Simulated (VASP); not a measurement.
# WS2 (m.a) in VASP: single point with PBEsol+D4

Aim: the single point of WS2 (m.a) with PBEsol+D4.

Everything below comes from runs of VASP 6.6.1. Logs are shortened: lines on timing, memory, paths and dates and some standing lists are left out, and cuts for length are marked.

## (1) The cell of the first run

The cell holds a slab with vacuum, 3 atoms: a = 3.158 Å, b = 3.158 Å, c = 24.540 Å, α = 90.00°, β = 90.00°, γ = 120.00°.

## (2) Single point, PBEsol+D4

INCAR

```
PREC = Accurate ; ENCUT = 400
EDIFF = 1E-6 ; ISMEAR = 0
SIGMA = 0.04 ; LREAL = F
LASPH = T ; NELM = 120
ALGO = Normal ; ISIF = 2
LWAVE = F ; LCHARG = F
LDIPOL = T ; IDIPOL = 3
DIPOL = 0.5 0.5 0.377 ; GGA = PS
IVDW = 13 ; NBANDS = 20
GGA_COMPAT = F ; NELMDL = -8
```

KPOINTS

```
Automatic mesh
0
Gamma
  12 12 1
```

POSCAR

```
WS2
1.0
    3.1580831480      0.0000000000      0.0000000000
   -1.5790415740      2.7349802334      0.0000000000
    0.0000000000      0.0000000000     24.5400000000
S W
2 1
Direct
    0.6666666667      0.3333333333      0.3130241009
    0.6666666667      0.3333333333      0.4401774578
    0.3333333333      0.6666666667      0.3765904453
```

Potentials or basis: VASP PAW PBE potentials, release 64 (S, W_sv).

On the command line:

```
$ cat potpaw_PBE.64/S/POTCAR potpaw_PBE.64/W_sv/POTCAR > POTCAR
$ mpirun -np 1 vasp_std > vasp.out
```

OUTCAR:

```text
PREC = Accurate
   ENCUT = 400
   EDIFF = 1E-6
   ISMEAR = 0
   LREAL = F
   LASPH = T
   NELM = 120
   ISIF = 2
   GGA = PS
   IVDW = 13
   NELMDL = -8

 ion  position               nearest neighbor table
   1  0.667  0.333  0.313-   3 2.40   3 2.40   3 2.40
   2  0.667  0.333  0.440-   3 2.40   3 2.40   3 2.40
   3  0.333  0.667  0.377-   1 2.40   1 2.40   1 2.40   2 2.40   2 2.40   2 2.40

  LATTYP: Found a hexagonal cell.
 ALAT       =     3.1580831480
 C/A-ratio  =     7.7705363823

  Lattice vectors:

 A1 = (   3.1580831480,   0.0000000000,   0.0000000000)
 A2 = (  -1.5790415740,   2.7349802334,   0.0000000000)
 A3 = (   0.0000000000,   0.0000000000,  24.5400000000)

Analysis of symmetry for initial positions (statically):
=====================================================================
 Subroutine PRICEL returns:
 Original cell was already a primitive cell.

 Routine SETGRP: Setting up the symmetry group for a
 hexagonal supercell.

 Subroutine GETGRP returns: Found  6 space group operations
 (whereof  6 operations were pure point group operations)
 out of a pool of 24 trial point group operations.

The static configuration has the point symmetry C_3v.

Analysis of symmetry for dynamics (positions and initial velocities):
=====================================================================
 Subroutine PRICEL returns:
 Original cell was already a primitive cell.

 Routine SETGRP: Setting up the symmetry group for a
 hexagonal supercell.

 Subroutine GETGRP returns: Found  6 space group operations
 (whereof  6 operations were pure point group operations)
 out of a pool of 24 trial point group operations.

The dynamic configuration has the point symmetry C_3v.

 Subroutine INISYM returns: Found  6 space group operations
 (whereof  6 operations are pure point group operations),
 and found     1 'primitive' translations

----------------------------------------------------------------------------------------

                                     Primitive cell

  volume of cell :     211.9592

  direct lattice vectors                    reciprocal lattice vectors
     3.158083148  0.000000000  0.000000000     0.316647774  0.182816678  0.000000000
    -1.579041574  2.734980233  0.000000000     0.000000000  0.365633356  0.000000000
     0.000000000  0.000000000 24.540000000     0.000000000  0.000000000  0.040749796

  length of vectors
     3.158083148  3.158083148 24.540000000     0.365633356  0.365633356  0.040749796

  position of ions in fractional coordinates (direct lattice)
     0.666666667  0.333333333  0.313024101
     0.666666667  0.333333333  0.440177458
     0.333333333  0.666666667  0.376590445

  ion indices of the primitive-cell ions
   primitive index   ion index
                 1           1
                 2           2
                 3           3

----------------------------------------------------------------------------------------

 KPOINTS: Automatic mesh

Automatic generation of k-mesh.
 Grid dimensions read from file:
 generate k-points for:   12   12    1

 Generating k-lattice:

  Cartesian coordinates                     Fractional coordinates (reciprocal lattice)
     0.026387315  0.015234723  0.000000000     0.083333333  0.000000000  0.000000000
     0.000000000  0.030469446  0.000000000     0.000000000  0.083333333  0.000000000
     0.000000000  0.000000000  0.040749796     0.000000000  0.000000000  1.000000000

  Length of vectors
     0.030469446  0.030469446  0.040749796

  Shift w.r.t. Gamma in fractional coordinates (k-lattice)
     0.000000000  0.000000000  0.000000000

 Subroutine IBZKPT returns following result:
 ===========================================

 Found     19 irreducible k-points:

 Following reciprocal coordinates:
            Coordinates               Weight
  0.000000  0.000000  0.000000      1.000000
  0.083333  0.000000  0.000000      6.000000
  0.166667  0.000000  0.000000      6.000000
  0.250000  0.000000  0.000000      6.000000
  0.333333  0.000000  0.000000      6.000000
  0.416667  0.000000  0.000000      6.000000
[... 11 lines left out ...]
  0.333333  0.250000  0.000000     12.000000
  0.333333  0.333333  0.000000      2.000000
   k-points           NKPTS =     19   k-points in BZ     NKDIM =     19   number of bands    NBANDS=     20
   number of dos      NEDOS =    301   number of ions     NIONS =      3
   total plane-waves  NPLWV =  92160
   dimension x,y,z NGX =    24 NGY =   24 NGZ =  160
   dimension x,y,z NGXF=    48 NGYF=   48 NGZF=  320
   ions per type =               2   1
   NGX,Y,Z   is equivalent  to a cutoff of  12.63, 12.63, 10.84 a.u.
   NGXF,Y,Z  is equivalent  to a cutoff of  25.27, 25.27, 21.68 a.u.
 SYSTEM =  unknown system
   PREC   = accura    normal or accurate (medium, high low for compatibility)
   ISTART =      0    job   : 0-new  1-cont  2-samecut
   ICHARG =      2    charge: 1-file 2-atom 10-const
   ISPIN  =      1    spin polarized calculation?
   LNONCOLLINEAR =      F non collinear calculations
   LSORBIT =      F    spin-orbit coupling
   LASPH  =      T    aspherical Exc in radial PAW
   ENCUT  =  400.0 eV  29.40 Ry    5.42 a.u.   5.15  5.15 40.02*2*pi/ulx,y,z
   NELM   =    120;   NELMIN=  2; NELMDL= -8     # of ELM steps
   EDIFF  = 0.1E-05   stopping-criterion for ELM
   LREAL  =      F    real-space projection
   EDIFFG = 0.1E-04   stopping-criterion for IOM
   NSW    =      0    number of steps for IOM
   IBRION =     -1    ionic relax: 0-MD 1-quasi-New 2-CG
   NFREE  =      0    steps in history (QN), initial steepest desc. (CG)
   ISIF   =      2    stress and relaxation
   ISYM   =      2    0-nonsym 1-usesym 2-fastsym
   POTIM  = 0.5000    time-step for ionic-motion
   TEBEG  =    0.0;   TEEND  =   0.0 temperature during run
   PSTRESS=    0.0 pullay stress
   NELECT =      26.0000    total number of electrons
   NUPDOWN=      -1.0000    fix difference up-down
   EMIN   =  10.00;   EMAX   =-10.00  energy-range for DOS
   EFERMI =   0.00;   METHOD = LEGACY
   ISMEAR =     0;   SIGMA  =   0.04  broadening in eV -4-tet -1-fermi 0-gaus
   EFERMI_NEDOS =   21; number of points for ismear=-14 and -15
   IALGO  =     38    algorithm
   IMIX   =      4    mixing-type and parameters
     AMIX     =   0.40;   BMIX     =  1.00
     AMIX_MAG =   1.60;   BMIX_MAG =  1.00
  volume/ion in A,a.u.               =      70.65       476.79
  Fermi-wavevector in a.u.,A,eV,Ry     =   0.813421  1.537142  9.002337  0.661653
  Thomas-Fermi vector in A             =   1.923143
   LORBIT       =      0    0 simple, 1 ext, 2 COOP (PROOUT), +10 PAW based schemes
   GGA     = PS    functional components
   LHFCALC =     F    Hartree Fock is set to
   AEXX    =    0.0000 exact exchange contribution
   IVDW    =    13    specifies the selected vdW correction
   LEPSILON=     F    determine dielectric tensor
   LRPA    =     F    only Hartree local field effects (RPA)
 non-spin polarized calculation
 Gauss-broadening in eV      SIGMA  =   0.04
  energy-cutoff  :      400.00
  volume of cell :      211.96
 maximum number of plane-waves:      3871
 NGX is ok and might be reduce to    24
   NGX = 11   NGY = 11   NGZ = 81

 dipolmoment           0.000000      0.000000      0.000001 electrons x Angstroem

 number of electron      25.9999997 magnetization

 dipolmoment           0.000000      0.000000     -0.000012 electrons x Angstroem

 Free energy of the ion-electron system (eV)
  ---------------------------------------------------
  ext. energy  EPLUGINS =         0.00000000
  ---------------------------------------------------
  free energy    TOTEN  =       -25.24623746 eV

  energy without entropy =      -25.24623746  energy(sigma->0) =      -25.24623746

 E-fermi :  -2.4182     XC(G=0):  -3.1851

 val. band max:       -2.5977909425   @ k =   0.3333   0.3333   0.0000
 cond. band min:      -0.7197286666   @ k =   0.3333   0.3333   0.0000
 fundamental gap:      1.8780622759
 Fermi energy:        -2.4181615352

 k-point     1 :       0.0000    0.0000    0.0000
  band No.  band energies     occupation
      1     -76.5107      2.00000
      2     -40.7795      2.00000
      3     -40.6001      2.00000
      4     -40.6001      2.00000
      5     -17.4566      2.00000
      6     -15.7485      2.00000
[... 12 lines left out ...]
     19       2.8502      0.00000
     20       3.0386      0.00000

 k-point     2 :       0.0833    0.0000    0.0000
  band No.  band energies     occupation
      1     -76.5095      2.00000
      2     -40.7750      2.00000
      3     -40.6253      2.00000
      4     -40.6059      2.00000
      5     -17.3370      2.00000
      6     -15.7054      2.00000
[... 12 lines left out ...]
     19       2.9900      0.00000
     20       3.3369      0.00000

 k-point     3 :       0.1667    0.0000    0.0000
  band No.  band energies     occupation
      1     -76.5060      2.00000
      2     -40.7625      2.00000
      3     -40.6935      2.00000
      4     -40.6218      2.00000
      5     -16.9964      2.00000
      6     -15.5828      2.00000
[... 12 lines left out ...]
     19       3.3964      0.00000
     20       3.8544      0.00000

 k-point     4 :       0.2500    0.0000    0.0000
  band No.  band energies     occupation
      1     -76.5012      2.00000
      2     -40.7854      2.00000
      3     -40.7455      2.00000
      4     -40.6434      2.00000
      5     -16.4895      2.00000
      6     -15.4024      2.00000
[... 314 lines left out ...]
 k-point    18 :       0.3333    0.2500    0.0000
  band No.  band energies     occupation
      1     -76.4900      2.00000
      2     -40.9023      2.00000
      3     -40.7925      2.00000
      4     -40.7050      2.00000
      5     -14.9877      2.00000
      6     -14.8484      2.00000
[... 12 lines left out ...]
     19       5.2212      0.00000
     20       6.5874      0.00000

 k-point    19 :       0.3333    0.3333    0.0000
  band No.  band energies     occupation
      1     -76.4894      2.00000
      2     -40.8735      2.00000
      3     -40.8366      2.00000
      4     -40.7027      2.00000
      5     -14.8889      2.00000
      6     -14.8039      2.00000
[... 12 lines left out ...]
     19       4.5617      0.00000
     20       6.7783      0.00000

------------------------ aborting loop because EDIFF is reached ----------------------------------------

 vacuum level on the upper side and lower side of the slab       (xc-potential included)        -0.008        -0.008

  DFT-D4 for vdW energy calculation

  Edisp (eV):   -0.51690

  FORCE on cell =-STRESS in cart. coord.  units (eV):
  Direction    XX          YY          ZZ          XY          YZ          ZX
  --------------------------------------------------------------------------------------
  -------------------------------------------------------------------------------------
  Total      -0.82128    -0.82128     0.04958     0.00000     0.00000     0.00000
  in kB      -6.20796    -6.20796     0.37476     0.00000     0.00000     0.00000
  external pressure =       -4.01 kB  Pullay stress =        0.00 kB

 VOLUME and BASIS-vectors are now :
 -----------------------------------------------------------------------------
  energy-cutoff  :      400.00
  volume of cell :      211.96
      direct lattice vectors                 reciprocal lattice vectors
     3.158083148  0.000000000  0.000000000     0.316647774  0.182816678  0.000000000
    -1.579041574  2.734980233  0.000000000     0.000000000  0.365633356  0.000000000
     0.000000000  0.000000000 24.540000000     0.000000000  0.000000000  0.040749796

 POSITION                                       TOTAL-FORCE (eV/Angst)
 -----------------------------------------------------------------------------------
      1.57904      0.91166      7.68161         0.000000     -0.000000     -0.026414
      1.57904      0.91166     10.80195         0.000000      0.000000      0.017929
     -0.00000      1.82332      9.24153        -0.000000      0.000000      0.008484
 -----------------------------------------------------------------------------------
    total drift:                                0.000000     -0.000000     -0.000008

  FREE ENERGIE OF THE ION-ELECTRON SYSTEM (eV)
  ---------------------------------------------------
  free  energy   TOTEN  =       -25.7631336882 eV

  energy  without entropy=      -25.7631336882  energy(sigma->0) =      -25.76313369

 vacuum level on the upper side and lower side of the slab         3.122         3.122
```

Run time: 2.8 min. Hardware: 1 thread of AMD EPYC 7R43 (Zen 3), shared host; peak memory 0.26 GiB.

Results:

| Item | Value |
| --- | --- |
| Free energy | -25.7631 eV |
| Largest force | 0.026 eV/Å |
| Band gap on the k mesh | 1.88 eV, direct |
| Dispersion energy per atom | -0.172 eV |

Forces on the atoms (eV/Å):
```
S    0.000  0.000 -0.026
S    0.000  0.000  0.018
W    0.000  0.000  0.008
```

Caveat: the PAW data sets were made with another functional, which shifts forces and pressure a little; spin-orbit coupling is left out, which moves the levels of the heavy elements.
